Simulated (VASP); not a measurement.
Set up this calculation in VASP 6.6.1, as the native input.

| Item | Value |
| --- | --- |
| Task | single point |
| Functional | PBE |
| Dispersion | D3(BJ) |
| Potentials or basis | VASP PAW PBE potentials, release 64 (Ga_d, Sb) |
| Cutoff | 400 eV |
| k mesh | 6 × 6 × 1 |
| Occupations | gaussian, width 0.05 eV |
| Spin | no spin polarisation |
| Dipole correction | yes |
| Further INCAR settings | ALGO = Normal; EDIFF = 1e-06; NBANDS = 26; NELMDL = -8 |

The structure of GaSb lies in POSCAR:

```
GaSb
1.0
    4.3491655765      0.0000000000      0.0000000000
   -2.1745827882      3.7664878745      0.0000000000
    0.0000000000      0.0000000000     18.9102903910
Ga Sb
2 2
Direct
    0.3333333333      0.6666666667      0.2752546411
    0.0000000000      1.0000000000      0.5240686518
    0.6666666667      0.3333333333      0.2379656741
    0.3333333333      0.6666666667      0.4867796848
```

The input as run:

INCAR

```
SYSTEM = GaSb
  PREC = Accurate
  ENCUT = 400
  EDIFF = 1E-6
  ISMEAR = 0
  SIGMA = 0.05
  LREAL = .FALSE.
  LASPH = .TRUE.
  NELM = 120
  ALGO = Normal
  ISIF = 2
  LWAVE = .FALSE.
  LCHARG = .FALSE.
  LDIPOL = .TRUE.
  IDIPOL = 3
  DIPOL = 0.5 0.5 0.381
  GGA = PE
  IVDW = 12
  NBANDS = 26
  GGA_COMPAT = .FALSE.
  NELMDL = -8
```

KPOINTS

```
regular mesh
0
G
  6 6 1
  0 0 0
```

Potentials or basis: VASP PAW PBE potentials, release 64 (Ga_d, Sb).

Command:

```sh
$ cat potpaw_PBE.64/Ga_d/POTCAR potpaw_PBE.64/Sb/POTCAR > POTCAR
$ mpirun -np 1 vasp_std > vasp.out
```

Results of the run:

```json
{"Largest force": "0.249 eV/Å", "Band gap on the k mesh": "0.23 eV", "Dispersion energy per atom": "-0.185 eV"}
```

Caveat: semilocal functionals underestimate gaps, and a narrow one can read as zero; spin-orbit coupling is left out, which moves the levels of the heavy elements.

Run time: 68 s on 1 thread of Intel(R) Xeon(R) Processor (Emerald Rapids) (shared host), peak memory 0.3 GiB.
